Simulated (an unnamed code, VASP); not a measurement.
# Two plane-wave programs on KMgF3

```xyz
5
Lattice="4.0360 -0.4319 -0.4319 -0.4319 4.0360 -0.4319 -0.4319 -0.4319 4.0360" Properties=species:S:1:pos:R:3 pbc="T T T"
K     1.5861    1.5861    1.5861
Mg    0.0000    0.0000    0.0000
F     2.0180   -0.2160   -0.2160
F    -0.2160    2.0180   -0.2160
F    -0.2160   -0.2160    2.0180
```

Alike in both runs: task single point; functional PBEsol; k mesh 6 × 6 × 6; occupations gaussian, width 0.05 eV; no spin polarisation.

|  | VASP | unnamed code |
| --- | --- | --- |
| version | VASP 6.6.1 | unnamed code |
| potentials or method | VASP PAW PBE potentials, release 64 (K_sv, Mg, F) | scalar-relativistic, plane waves, PAW |
| plane-wave cutoff (eV) | 600 | 420 |
| valence electrons in the cell | 32 | 40 |

|  | VASP | unnamed code | unnamed code less VASP |
| --- | --- | --- | --- |
| gap on the k mesh at the Fermi level (eV) | 6.15 | 6.18 | +0.026 |
| least direct gap on the mesh (eV) | 6.24 | 6.27 | +0.027 |
| pressure (GPa) | 1.9 | 2.3 | +0.41 |
| traceless stress, the component that is largest in VASP (GPa) | 10.23 | 10.12 | -0.109 |

VASP's potentials were made for PBE, not for PBEsol. VASP's potentials hold 32 valence electrons a cell and the unnamed code's 40, so a difference there can come from the potentials and not from the codes.

How long it took:

|  | VASP | unnamed code |
| --- | --- | --- |
| wall time | not given | 2.8 s |
| run on | 1 core | 1 thread |
| processor | Intel Xeon 8259CL | Arm Neoverse V1 |
| launch command | `mpirun -np 1 vasp_std > vasp.out` | `dft run input.yaml --threads 1 --pin off --max-ram 2560MiB --backend cpu --events-out ev --progress --plain --runs-dir out` |

Each run was timed once on a host shared with other jobs, which can slow it. A run may also have computed things that aren't shown. The unnamed code was a development build. These times show the scale of the cost.
